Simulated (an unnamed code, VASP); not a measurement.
## Two plane-wave programs on Hf27H2SO54

```
Hf O S H
1.0
    10.77631    0.00000    0.00000
     5.38815    9.33256    0.00000
     0.00000    0.00000   22.83235
Hf O S H
27 54 1 2
Direct
  0.11111 0.11111 0.14161
  0.44444 0.11111 0.14161
  0.77778 0.11111 0.14161
  0.11111 0.44444 0.14161
  0.44444 0.44444 0.14161
  0.77778 0.44444 0.14161
  0.11111 0.77778 0.14161
  0.44444 0.77778 0.14161
  0.77778 0.77778 0.14161
  0.88808 0.22319 0.26714
  0.22201 0.22309 0.26712
  0.55523 0.22275 0.26699
  0.89131 0.55124 0.26782
  0.22691 0.55684 0.26989
  0.54981 0.55673 0.26938
  0.88990 0.88843 0.26814
  0.22276 0.88781 0.26706
  0.55493 0.88846 0.26808
  0.99463 0.00244 0.39460
  0.33584 0.00274 0.39463
  0.66339 0.00619 0.39169
  0.00051 0.33221 0.39374
  0.33184 0.32952 0.39486
  0.67207 0.32918 0.39511
  0.99513 0.66796 0.39660
  0.32205 0.68975 0.40295
  0.66919 0.66728 0.39604
  0.10969 0.11396 0.42805
  0.44509 0.10643 0.42851
  0.78152 0.10679 0.42874
  0.10978 0.44679 0.42755
  0.48302 0.36585 0.44890
  0.77690 0.44626 0.42814
  0.09190 0.78692 0.42641
  0.45378 0.78822 0.42650
  0.78288 0.76758 0.43109
  0.88889 0.22222 0.17372
  0.22222 0.22222 0.17372
  0.55556 0.22222 0.17372
  0.88889 0.55556 0.17372
  0.22222 0.55556 0.17372
  0.55556 0.55556 0.17372
  0.88889 0.88889 0.17372
  0.22222 0.88889 0.17372
  0.55556 0.88889 0.17372
  0.00123 0.99876 0.30152
  0.33342 0.99854 0.30158
  0.66388 0.00556 0.29664
  0.00189 0.32940 0.30094
  0.32969 0.33543 0.29980
  0.66769 0.33622 0.29999
  0.01511 0.66063 0.30444
  0.33101 0.67233 0.29511
  0.65695 0.66075 0.30411
  0.11098 0.11133 0.23514
  0.44190 0.11120 0.23549
  0.78006 0.11142 0.23554
  0.10815 0.44497 0.23553
  0.44543 0.44235 0.23539
  0.78030 0.44487 0.23543
  0.10717 0.78027 0.23471
  0.44570 0.78060 0.23448
  0.78077 0.77185 0.23904
  0.88627 0.22362 0.36270
  0.22307 0.22367 0.36264
  0.55506 0.22344 0.36038
  0.88812 0.55567 0.36037
  0.25532 0.54546 0.36978
  0.53373 0.54649 0.37064
  0.87757 0.89062 0.36040
  0.22218 0.88841 0.36495
  0.56582 0.88994 0.36028
  0.00000 0.00000 0.10949
  0.33333 0.00000 0.10949
  0.66667 0.00000 0.10949
  0.00000 0.33333 0.10949
  0.33333 0.33333 0.10949
  0.66667 0.33333 0.10949
  0.00000 0.66667 0.10949
  0.33333 0.66667 0.10949
  0.66667 0.66667 0.10949
  0.32940 0.65400 0.51374
  0.46183 0.63498 0.52320
  0.44234 0.43987 0.48026
```

Alike in both runs: task single point; functional revPBE; dispersion D3(BJ); k mesh 1 × 1 × 1; occupations gaussian, width 0.03 eV; no spin polarisation.

|  | VASP | unnamed code |
| --- | --- | --- |
| version | VASP 6.6.1 | unnamed code |
| potentials or method | VASP PAW PBE potentials, release 64 (Hf_pv, O, S, H) | scalar-relativistic, plane waves, PAW |
| plane-wave cutoff (eV) | 520 | 420 |
| valence electrons in the cell | 602 | 1034 |

The unnamed code gave:

```
rms of the force components (eV/Å) : 0.176
```

Problem. Estimate VASP's values.

Solution. rms of the force components (eV/Å): 0.183.

VASP's potentials were made for PBE, not for revPBE. Atom by atom the forces differ by 0.053 eV/Å (rms over components). VASP's potentials hold 602 valence electrons a cell and the unnamed code's 1034, so a difference there can come from the potentials and not from the codes.

Spin-orbit coupling is off throughout.

Run times:

- unnamed code: 2.9 s of wall time on 1 NVIDIA H100 GPU, with 4 threads of an AMD EPYC 7R13 (Zen 3).

Each run was timed once on a host shared with other jobs, which can slow it. A run may also have computed things that aren't shown. The unnamed code was a development build. These times show the scale of the cost.
